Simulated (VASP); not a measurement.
A run of VASP 6.6.1 is set up as follows.

Contents of INCAR:

```
SYSTEM = InP
PREC = Accurate ; ENCUT = 520
EDIFF = 1E-6 ; ISMEAR = 0
SIGMA = 0.01 ; LREAL = .FALSE.
LASPH = .TRUE. ; NELM = 60
ALGO = Normal ; ISIF = 2
LWAVE = .FALSE. ; LCHARG = .TRUE.
GGA = PE ; LELF = .TRUE.
LVHAR = .TRUE. ; NBANDS = 16
```

Contents of KPOINTS:

```
Automatic mesh
0
G
  4 4 4
  0 0 0
```

File POSCAR:

```
InP
1.0
   -0.0306926876      2.9526328236      2.9526328236
    2.9526328236     -0.0306926876      2.9526328236
    2.9526328236      2.9526328236     -0.0306926876
In P
1 1
Direct
   -0.0008353263     -0.0008353263     -0.0008353263
    0.2508353263      0.2508353263      0.2508353263
```

Potentials or basis: VASP PAW PBE potentials, release 64 (In_d, P).

Launch:

```console
$ cat potpaw_PBE.64/In_d/POTCAR potpaw_PBE.64/P/POTCAR > POTCAR
$ mpirun -np 1 vasp_std > vasp.out
```

Q: What does it give for the pressure?

A: 0.8 GPa.

Q: What does it give for the band gap on the k mesh?

A: 0.43 eV, direct.

Stress tensor (GPa, compression positive):
```
0.82 0.43 0.43
0.43 0.82 0.43
0.43 0.43 0.82
```

Caveat: the k points lie up to 0.46 Å⁻¹ apart; the cell differs from its parent crystal (epitaxial 111 strain +1.0%); spin-orbit coupling is left out, which moves the levels of the heavy elements.

Timing: the PBE single point behind this (2 atoms in its input) took 11 s (wall time) on one MPI rank of Intel Xeon 8259CL. The host was shared, so the time is rough.
